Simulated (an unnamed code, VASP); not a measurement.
# Two plane-wave programs on Ni

INCAR

```
SYSTEM = Ni
  PREC = Accurate
  ENCUT = 520
  EDIFF = 1E-7
  ISMEAR = 0
  SIGMA = 0.3
  LREAL = .FALSE.
  LASPH = .TRUE.
  NELM = 150
  ALGO = Normal
  ISIF = 2
  LWAVE = .FALSE.
  LCHARG = .FALSE.
  ISPIN = 2
  MAGMOM = 0.607
  LORBIT = 11
  LMAXMIX = 4
  NBANDS = 15
```

KPOINTS

```
Automatic mesh
0
G
  16 16 16
  0 0 0
```

Contents of POSCAR:

```
Ni
1.0
    0.0000000000      1.7124646296      1.7124646296
    1.7124646296      0.0000000000      1.7124646296
    1.7124646296      1.7124646296      0.0000000000
Ni
1
Direct
    0.0000000000      0.0000000000      0.0000000000
```

Input for the unnamed code:

```yaml
crystal:
  lattice:
    - [0.0, 1.7124646296, 1.7124646296]
    - [1.7124646296, 0.0, 1.7124646296]
    - [1.7124646296, 1.7124646296, 0.0]
  atoms:
    - { symbol: Ni, position: [0.0, 0.0, 0.0], spin: 0.607 }
hamiltonian:
  xc: lda
  pseudopotentials:
    kind: paw
    paw:
      Ni: "pseudopotentials/Ni.paw"
basis:
  ecutwfc: 420
  fft_grid_basis: typed
kpoints:
  mp_grid: { grid: [16, 16, 16], shift: [0, 0, 0] }
magnetization:
  spin_polarized: true
scf:
  occupations: { method: gaussian, width: 0.3 }
  lower_state_search: "off"
output:
  stress: true
  write_density: true
  write_potential: true
  elf: true
  volumetric_format: npy
```

Alike in both runs: task single point; functional LDA; k mesh 16 × 16 × 16; occupations gaussian, width 0.3 eV; collinear spin.

```csv
,VASP,unnamed code
version,VASP 6.6.1,unnamed code
potentials or method,"VASP PAW LDA potentials, release 64 (Ni), cutoff 520 eV","plane waves (420 eV) with PAW, scalar-relativistic"
valence electrons in the cell,10,18
```

|  | VASP | unnamed code | unnamed code less VASP |
| --- | --- | --- | --- |
| pressure (GPa) | 0.0 | 0.1 | +0.15 |
| net moment per atom (μB) | 0.53 | 0.56 | +0.026 |
| size of the moment on the site where the two differ most (μB) | 0.53 | 0.58 | +0.051 |

LDA's correlation is that of Perdew and Zunger in VASP and of Perdew and Wang (1992) in the unnamed code. Site moments also hang on the region over which each program counts them. VASP's potentials hold 10 valence electrons a cell and the unnamed code's 18, so a difference there can come from the potentials and not from the codes.

Cost of the runs:

- unnamed code: 3.1 s of wall time on 2 threads of an Arm Neoverse V2, started by `dft run input.yaml --threads 2 --pin off --max-ram 5120MiB --backend cpu --events-out ev --progress --plain --runs-dir out`.

Each run was timed once on a shared host, so it is rough. A run may also have computed things that aren't shown. The unnamed code was a development build. These times show the scale of the cost.
